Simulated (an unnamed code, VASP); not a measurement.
## CoSi in VASP and in the unnamed code

```
Co Si
1.0
     4.38353    0.00000    0.00000
     0.00000    4.38353    0.00000
     0.00000    0.00000    4.38353
Co Si
4 4
Direct
  0.14567 0.14567 0.14567
  0.35433 0.85433 0.64567
  0.64567 0.35433 0.85433
  0.85433 0.64567 0.35433
  0.84361 0.84361 0.84361
  0.65639 0.15639 0.34361
  0.34361 0.65639 0.15639
  0.15639 0.34361 0.65639
```

Alike in both runs: task single point; functional r2SCAN; k mesh 8 × 8 × 8; occupations gaussian, width 0.05 eV; no spin polarisation.

|  | VASP | unnamed code |
| --- | --- | --- |
| version | VASP 6.6.1 | unnamed code |
| potentials or method | VASP PAW PBE potentials, release 64 (Co, Si) | scalar-relativistic, plane waves, PAW |
| plane-wave cutoff (eV) | 520 | 500 |
| valence electrons in the cell | 52 | 84 |

|  | VASP | unnamed code | unnamed code less VASP |
| --- | --- | --- | --- |
| gap on the k mesh at the Fermi level (eV) | none | none | - |
| pressure (GPa) | 0.0 | -0.1 | -0.09 |

VASP's potentials were made for PBE, not for r2SCAN. A gap of «none» marks a metal or a gap that the smearing closes. VASP's potentials hold 52 valence electrons a cell and the unnamed code's 84, so a difference there can come from the potentials and not from the codes.

Cost of the runs:

- unnamed code: 18 s of wall time on 4 threads of an Intel Xeon at 2.5 GHz (Skylake/Cascade Lake), started by `dft run input.yaml --threads 4 --pin off --max-ram 10240MiB --backend cpu --events-out ev --progress --plain --runs-dir out`.

Each run was timed once on a shared host, so it is rough. A time includes anything else that the run computed. The unnamed code was a development build.
